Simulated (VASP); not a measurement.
The system is ScSF.

```xyz
3
Lattice="3.6858 0.0000 0.0000 -1.8429 3.1920 0.0000 0.0000 0.0000 3.6107" Properties=species:S:1:pos:R:3 pbc="T T T"
Sc    1.8429    1.0640    1.8053
S     0.0000    2.1280    0.0000
F     0.0000    0.0000    1.8053
```

Base run:

```yaml
Program: VASP 6.6.1
Functional: PBE
Dispersion: D3(BJ)
Potentials_or_basis: VASP PAW PBE potentials, release 64 (Sc_sv, S, F)
Cutoff: 600 eV
k_mesh: 9 × 9 × 8
Occupations: gaussian, width 0.02 eV
Spin: no spin polarisation
```

Its results: band gap on the k mesh 1.09 eV; pressure 0.3 GPa.

**Question.** The run is repeated on the same cell with these changes: functional from PBE to r2SCAN; dispersion from D3(BJ) to none; cutoff from 600 eV to 660 eV. What comes out?

**Answer.** Band gap on the k mesh 1.48 eV; pressure 2.2 GPa.

Several settings changed at once.

Caveats: the PAW data sets were made with another functional, which shifts forces and pressure a little (at least some runs).

A k mesh can miss the band edges.

Wall time of the runs with 3 atoms in the input: PBE+D3(BJ) single point, 87 s; r2SCAN single point, 3.7 min. They ran on one MPI rank of Intel Xeon (Emerald Rapids). Launch command: `mpirun -np 1 vasp_std > vasp.out`. Each time covers all that its run computed. The hosts were shared with other jobs, which can slow a run.
